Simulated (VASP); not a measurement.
# TlCl (Pm-3m) in VASP: further runs

TlCl is run at these levels: PBEsol; tasks: elastic constants.

All numbers are computed with VASP 6.6.1; they aren't measurements. Logs are shortened: lines on timing, memory, paths and dates and some standing lists are left out, and cuts for length are marked.

**1. The cell of the first run**

Symmetry: Pm-3m, No. 221, cubic system. Conventional cell: a = 3.731 Å, b = 3.731 Å, c = 3.731 Å, α = 90.00°, β = 90.00°, γ = 90.00°. Within 4.3 Å of Tl (site symmetry m-3m) lie 8 Cl at 3.23 Å and 6 Tl at 3.73 Å. Within 4.3 Å of Cl (site symmetry m-3m) lie 8 Tl at 3.23 Å and 6 Cl at 3.73 Å.

**2. Elastic constants, PBEsol**

INCAR reads:

```
SYSTEM = TlCl
PREC = Accurate
ENCUT = 500
EDIFF = 1E-8
ISMEAR = 0
SIGMA = 0.01
LREAL = .False.
LASPH = .True.
NELM = 120
ALGO = Normal
ISIF = 3
LWAVE = .False.
LCHARG = .True.
GGA = PS
IBRION = 6
NFREE = 2
POTIM = 0.015
NSW = 1
GGA_COMPAT = .False.
```

KPOINTS reads:

```
regular mesh
0
Gamma
  6 6 6
  0 0 0
```

POSCAR reads:

```
TlCl
1.0
    3.7305861989      0.0000000000      0.0000000000
    0.0000000000      3.7305861989      0.0000000000
    0.0000000000      0.0000000000      3.7305861989
Tl Cl
1 1
Direct
    0.0000000000      0.0000000000      0.0000000000
    0.5000000000      0.5000000000      0.5000000000
```

Potentials or basis: VASP PAW PBE potentials, release 64 (Tl_d, Cl).

Started as:

```console
$ cat potpaw_PBE.64/Tl_d/POTCAR potpaw_PBE.64/Cl/POTCAR > POTCAR
$ mpirun -np 1 vasp_std > vasp.out
```

OUTCAR:

```text
SYSTEM = TlCl
   PREC = Accurate
   ENCUT = 500
   EDIFF = 1E-8
   ISMEAR = 0
   LREAL = .False.
   LASPH = .True.
   NELM = 120
   ISIF = 3
   GGA = PS
   IBRION = 6
   NFREE = 2
   POTIM = 0.015
   NSW = 1

 ion  position               nearest neighbor table
   1  0.000  0.000  0.000-   2 3.23   2 3.23   2 3.23   2 3.23   2 3.23   2 3.23   2 3.23   2 3.23

   2  0.500  0.500  0.500-   1 3.23   1 3.23   1 3.23   1 3.23   1 3.23   1 3.23   1 3.23   1 3.23

  LATTYP: Found a simple cubic cell.
 ALAT       =     3.7305861989

  Lattice vectors:

 A1 = (   3.7305861989,   0.0000000000,   0.0000000000)
 A2 = (   0.0000000000,   3.7305861989,   0.0000000000)
 A3 = (   0.0000000000,   0.0000000000,   3.7305861989)

Analysis of symmetry for initial positions (statically):
=====================================================================
 Subroutine PRICEL returns:
 Original cell was already a primitive cell.

 Routine SETGRP: Setting up the symmetry group for a
 simple cubic supercell.

 Subroutine GETGRP returns: Found 48 space group operations
 (whereof 48 operations were pure point group operations)
 out of a pool of 48 trial point group operations.

The static configuration has the point symmetry O_h .

Analysis of symmetry for dynamics (positions and initial velocities):
=====================================================================
 Subroutine PRICEL returns:
 Original cell was already a primitive cell.

 Routine SETGRP: Setting up the symmetry group for a
 simple cubic supercell.

 Subroutine GETGRP returns: Found 48 space group operations
 (whereof 48 operations were pure point group operations)
 out of a pool of 48 trial point group operations.

The dynamic configuration has the point symmetry O_h .

 Subroutine INISYM returns: Found 48 space group operations
 (whereof 48 operations are pure point group operations),
 and found     1 'primitive' translations

----------------------------------------------------------------------------------------

                                     Primitive cell

  volume of cell :      51.9196

  direct lattice vectors                    reciprocal lattice vectors
     3.730586199  0.000000000  0.000000000     0.268054388  0.000000000  0.000000000
     0.000000000  3.730586199  0.000000000     0.000000000  0.268054388  0.000000000
     0.000000000  0.000000000  3.730586199     0.000000000  0.000000000  0.268054388

  length of vectors
     3.730586199  3.730586199  3.730586199     0.268054388  0.268054388  0.268054388

  position of ions in fractional coordinates (direct lattice)
     0.000000000  0.000000000  0.000000000
     0.500000000  0.500000000  0.500000000

  ion indices of the primitive-cell ions
   primitive index   ion index
                 1           1
                 2           2

----------------------------------------------------------------------------------------

 KPOINTS: regular mesh

Automatic generation of k-mesh.
 Grid dimensions read from file:
 generate k-points for:    6    6    6

 Generating k-lattice:

  Cartesian coordinates                     Fractional coordinates (reciprocal lattice)
     0.044675731  0.000000000  0.000000000     0.166666667  0.000000000  0.000000000
     0.000000000  0.044675731  0.000000000     0.000000000  0.166666667  0.000000000
     0.000000000  0.000000000  0.044675731     0.000000000  0.000000000  0.166666667

  Length of vectors
     0.044675731  0.044675731  0.044675731

  Shift w.r.t. Gamma in fractional coordinates (k-lattice)
     0.000000000  0.000000000  0.000000000

 Subroutine IBZKPT returns following result:
 ===========================================

 Found     20 irreducible k-points:

 Following reciprocal coordinates:
            Coordinates               Weight
  0.000000  0.000000  0.000000      1.000000
  0.166667  0.000000  0.000000      6.000000
  0.333333  0.000000  0.000000      6.000000
  0.500000  0.000000  0.000000      3.000000
  0.166667  0.166667  0.000000     12.000000
  0.333333  0.166667  0.000000     24.000000
[... 12 lines left out ...]
  0.500000  0.500000  0.333333      6.000000
  0.500000  0.500000  0.500000      1.000000
   k-points           NKPTS =     20   k-points in BZ     NKDIM =     20   number of bands    NBANDS=     14
   number of dos      NEDOS =    301   number of ions     NIONS =      2
   total plane-waves  NPLWV =  21952
   dimension x,y,z NGX =    28 NGY =   28 NGZ =   28
[... 65 lines left out ...]

------------------------ aborting loop because EDIFF is reached ----------------------------------------

  FORCE on cell =-STRESS in cart. coord.  units (eV):
  Direction    XX          YY          ZZ          XY          YZ          ZX
  --------------------------------------------------------------------------------------
  -------------------------------------------------------------------------------------
  Total        0.3066328      0.3066328      0.3066328     -0.0000000      0.0000000      0.0000000
  in kB        9.4623277      9.4623277      9.4623277     -0.0000000      0.0000000      0.0000000
  external PRESSURE =       9.4623277 kB  Pullay stress =       0.0000000 kB
[... 89 lines left out ...]
  FREE ENERGIE OF THE ION-ELECTRON SYSTEM (eV)
  ---------------------------------------------------
  free  energy   TOTEN  =        -6.4570216478 eV

  energy  without entropy=       -6.4570216478  energy(sigma->0) =       -6.45702165

 E-fermi :   3.5220     XC(G=0):  -9.6999

 val. band max:        3.4124152355   @ k =   0.0000   0.0000   0.5000
 cond. band min:       5.1152625942   @ k =   0.5000   0.0000   0.0000
 fundamental gap:      1.7028473587
 Fermi energy:         3.5220394216

 k-point     1 :       0.0000    0.0000    0.0000
  band No.  band energies     occupation
      1     -10.8230      2.00000
      2      -6.6899      2.00000
      3      -6.6682      2.00000
      4      -6.3780      2.00000
      5      -6.3780      2.00000
      6      -6.3771      2.00000
      7      -1.4174      2.00000
      8       1.4457      2.00000
      9       1.5586      2.00000
     10       1.5586      2.00000
     11      10.8156      0.00000
     12      10.9434      0.00000
     13      11.2669      0.00000
     14      11.4445      0.00000
[... 377 lines left out ...]
      1     -10.4645      2.00000
      2      -6.6235      2.00000
      3      -6.4784      2.00000
      4      -6.4705      2.00000
      5      -6.4396      2.00000
      6      -6.3871      2.00000
      7      -2.2830      2.00000
      8       1.2578      2.00000
      9       2.0757      2.00000
     10       2.8217      2.00000
     11       5.9696      0.00000
     12       9.1582      0.00000
     13      10.3380      0.00000
     14      12.1500      0.00000

 [... further k-points ...]

[... ionic steps 4 to 14 ...]

--------------------------------------- Ionic step       15  -------------------------------------------

 number of electron      20.0000004 magnetization

------------------------ aborting loop because EDIFF is reached ----------------------------------------
[... 67 lines left out ...]
--------------------------------------- Ionic step       17  -------------------------------------------

 number of electron      20.0000008 magnetization

 Free energy of the ion-electron system (eV)
  ---------------------------------------------------
  ext. energy  EPLUGINS =         0.00000000
  ---------------------------------------------------
  free energy    TOTEN  =        -6.46354787 eV

  energy without entropy =       -6.46354787  energy(sigma->0) =       -6.46354787

 E-fermi :   3.6277     XC(G=0):  -9.7742

 val. band max:        3.5825534128   @ k =   0.0000   0.5000   0.0000
 cond. band min:       5.2942413090   @ k =   0.5000   0.0000   0.0000
 fundamental gap:      1.7116878962
 Fermi energy:         3.6276820753

 k-point     1 :       0.0000    0.0000    0.0000
  band No.  band energies     occupation
      1     -10.7453      2.00000
      2      -6.5366      2.00000
      3      -6.5365      2.00000
      4      -6.2228      2.00000
      5      -6.2228      2.00000
      6      -6.2228      2.00000
      7      -1.2719      2.00000
      8       1.6269      2.00000
      9       1.6269      2.00000
     10       1.6273      2.00000
     11      11.0103      0.00000
     12      11.0173      0.00000
     13      11.6257      0.00000
     14      11.6257      0.00000
[... 377 lines left out ...]
      1     -10.5969      2.00000
      2      -6.5026      2.00000
      3      -6.4466      2.00000
      4      -6.2702      2.00000
      5      -6.2520      2.00000
      6      -6.2425      2.00000
      7      -1.7200      2.00000
      8       1.1671      2.00000
      9       1.8517      2.00000
     10       2.6124      2.00000
     11       8.7400      0.00000
     12       9.6997      0.00000
     13      11.0535      0.00000
     14      12.0233      0.00000

 [... further k-points ...]
[... 5 lines left out ...]
  --------------------------------------------------------------------------------------
  -------------------------------------------------------------------------------------
  Total        0.3071578      0.3072134      0.3072134      0.0000000     -0.0000000      0.0000000
  in kB        9.4785291      9.4802423      9.4802423      0.0000000     -0.0000000      0.0000000
  external PRESSURE =       9.4796712 kB  Pullay stress =       0.0000000 kB
[... 17 lines left out ...]
  FREE ENERGIE OF THE ION-ELECTRON SYSTEM (eV)
  ---------------------------------------------------
  free  energy   TOTEN  =        -6.4635478711 eV

  energy  without entropy=       -6.4635478711  energy(sigma->0) =       -6.46354787

 INTERNAL STRAIN TENSORS FROM STRAINED CELLS
 ============================================

 INTERNAL STRAIN TENSOR FOR ION    1 for displacements in x,y,z  (eV/Angst):
          X           Y           Z          XY          YZ          ZX
  --------------------------------------------------------------------------------
  x     0.00000     0.00000     0.00000     0.00000     0.00000     0.00000
  y     0.00000     0.00000     0.00000     0.00000     0.00000     0.00000
  z     0.00000     0.00000     0.00000     0.00000     0.00000     0.00000

 INTERNAL STRAIN TENSORS FROM DISPLACED ATOMS
 ============================================

 INTERNAL STRAIN TENSOR FOR ION    1 for displacements in x,y,z  (eV/Angst):
          X           Y           Z          XY          YZ          ZX
  --------------------------------------------------------------------------------
  x     0.00000     0.00000     0.00000     0.00000     0.00000     0.00000
  y     0.00000     0.00000     0.00000     0.00000     0.00000     0.00000
  z     0.00000     0.00000     0.00000     0.00000     0.00000     0.00000

 INTERNAL STRAIN TENSOR FOR ION    2 for displacements in x,y,z  (eV/Angst):
          X           Y           Z          XY          YZ          ZX
  --------------------------------------------------------------------------------
  x     0.00000     0.00000     0.00000     0.00000     0.00000     0.00000
  y     0.00000     0.00000     0.00000     0.00000     0.00000     0.00000
  z     0.00000     0.00000     0.00000     0.00000     0.00000     0.00000

 Eigenvectors and eigenvalues of the dynamical matrix
 ----------------------------------------------------

   1 f  =    1.921512 THz    12.073218 2PiTHz   64.094753 cm-1     7.946733 meV
             X         Y         Z           dx          dy          dz
      0.000000  0.000000  0.000000    -0.390813    0.000000    0.000000
      1.865293  1.865293  1.865293     0.920470   -0.000000    0.000000
[... 21 lines left out ...]
   6 f/i=    0.013205 THz     0.082970 2PiTHz    0.440472 cm-1     0.054612 meV
             X         Y         Z           dx          dy          dz
      0.000000  0.000000  0.000000     0.001298    0.547733    0.739765
      1.865293  1.865293  1.865293     0.000551    0.232556    0.314089

--------------------------------------------------------------------------------------------------------

 ELASTIC MODULI CONTR FROM IONIC RELAXATION (kBar)
 Direction    XX          YY          ZZ          XY          YZ          ZX
 --------------------------------------------------------------------------------
 XX           0.0000      0.0000      0.0000      0.0000      0.0000      0.0000
 YY           0.0000      0.0000      0.0000      0.0000      0.0000      0.0000
 ZZ           0.0000      0.0000      0.0000      0.0000      0.0000      0.0000
 XY           0.0000      0.0000      0.0000      0.0000      0.0000      0.0000
 YZ           0.0000      0.0000      0.0000      0.0000      0.0000      0.0000
 ZX           0.0000      0.0000      0.0000      0.0000      0.0000      0.0000
 --------------------------------------------------------------------------------

 TOTAL ELASTIC MODULI (kBar)
 Direction    XX          YY          ZZ          XY          YZ          ZX
 --------------------------------------------------------------------------------
 XX         520.6290    253.2172    253.2172     -0.0000     -0.0000      0.0000
 YY         253.2172    520.6290    253.2172     -0.0000      0.0000      0.0000
 ZZ         253.2172    253.2172    520.6290     -0.0000      0.0000      0.0000
 XY          -0.0000     -0.0000     -0.0000    136.1522      0.0000      0.0000
 YZ          -0.0000      0.0000      0.0000      0.0000    136.1522      0.0000
 ZX           0.0000      0.0000      0.0000      0.0000      0.0000    136.1522
 --------------------------------------------------------------------------------
```

It took 5 min on 1 thread of Oxide Virtual Turin-like, shared host; peak memory 0.2 GiB.

Results:

- Elastic constants C11, C12, C44: 53, 26, 14 GPa
- Voigt bulk modulus: 35 GPa
- Highest phonon frequency at Γ, LO-TO splitting left out: 64 cm⁻¹

Phonon frequencies in cm⁻¹ (negative: imaginary):
```tsv
q point	frequencies
(0.000, 0.000, 0.000)	0 0 0 64 64 64
```

Elastic tensor in Voigt notation (GPa, in the Cartesian axes of the cell as first typed):
```
53 26 26  0  0  0
26 53 26  0  0  0
26 26 53  0  0  0
 0  0  0 14  0  0
 0  0  0  0 14  0
 0  0  0  0  0 14
```

Clamped-ion elastic tensor (GPa):
```
53 26 26  0  0  0
26 53 26  0  0  0
26 26 53  0  0  0
 0  0  0 14  0  0
 0  0  0  0 14  0
 0  0  0  0  0 14
```

Note on the elastic constants: the cell is under a pressure of 0.95 GPa, the mean of the first three numbers on the first "in kB" line of OUTCAR. With IBRION = 6, VASP's tables follow a convention in which the nine constants of the upper-left block (C11, C12, …, C33) lack the cell's pressure, while stability, moduli and sound speeds follow from the slopes of stress against strain, which include it. So 0.95 GPa was added to those nine, and the others, such as C44, are unchanged. That makes C11 53 GPa in place of 52, and the Voigt bulk modulus 35 GPa in place of 34. The table in the OUTCAR excerpt is as VASP printed it.

Caveat: the PAW data sets were made with another functional, which shifts forces and pressure a little; spin-orbit coupling is left out, which moves the levels of the heavy elements.

**3. Elastic constants, PBEsol**

This run uses another cell than the first one, of 26.77 Å³/atom.

INCAR reads:

```
SYSTEM = TlCl
PREC     = Accurate       ! precision mode
ENCUT    = 500            ! plane-wave cutoff, eV
EDIFF    = 1E-8           ! SCF threshold, eV
ISMEAR   = 0              ! smearing method
SIGMA    = 0.01           ! smearing width, eV
LREAL    = .FALSE.        ! projectors in reciprocal space
LASPH    = .TRUE.         ! aspherical terms in the spheres
NELM     = 120            ! most SCF steps
ALGO     = Normal         ! electronic algorithm
ISIF     = 3              ! what is computed and relaxed
LWAVE    = .FALSE.        ! write WAVECAR
LCHARG   = .FALSE.        ! write CHGCAR
GGA      = PS             ! functional
NBANDS   = 17             ! bands
IBRION   = 6              ! ionic algorithm
NFREE    = 2            
POTIM    = 0.015          ! step
NSW      = 1              ! ionic steps
GGA_COMPAT= .FALSE.
```

KPOINTS reads:

```
regular mesh
0
G
  6 6 6
  0 0 0
```

POSCAR reads:

```
TlCl
1.0
    3.7692256933      0.0000000000      0.0000000000
    0.0000000000      3.7692256933      0.0000000000
    0.0000000000      0.0000000000      3.7692256933
Tl Cl
1 1
Direct
    0.0000000000      0.0000000000      0.0000000000
    0.5000000000      0.5000000000      0.5000000000
```

Potentials or basis: VASP PAW PBE potentials, release 64 (Tl_d, Cl).

Started as:

```console
$ cat potpaw_PBE.64/Tl_d/POTCAR potpaw_PBE.64/Cl/POTCAR > POTCAR
$ mpirun -np 1 vasp_std > vasp.out
```

Wall time 7.2 min (1 thread of Oxide Virtual Turin-like, shared host); peak memory 0.22 GiB.

Results (log left out):

| Quantity | Value |
| --- | --- |
| Elastic constants C11, C12, C44 | 48, 21, 11 GPa |
| Voigt bulk modulus | 30 GPa |
| Highest phonon frequency at Γ, LO-TO splitting left out | 51 cm⁻¹ |

Phonon frequencies in cm⁻¹ (negative: imaginary):
```
              q point     frequencies
(0.000, 0.000, 0.000)  0 0 0 51 51 51
```

Elastic tensor in Voigt notation (GPa, in the Cartesian axes of the cell as first typed):
```
48 21 21  0  0  0
21 48 21  0  0  0
21 21 48  0  0  0
 0  0  0 11  0  0
 0  0  0  0 11  0
 0  0  0  0  0 11
```

Clamped-ion elastic tensor (GPa):
```
48 21 21  0  0  0
21 48 21  0  0  0
21 21 48  0  0  0
 0  0  0 11  0  0
 0  0  0  0 11  0
 0  0  0  0  0 11
```

Caveat: the PAW data sets were made with another functional, which shifts forces and pressure a little; spin-orbit coupling is left out, which moves the levels of the heavy elements.
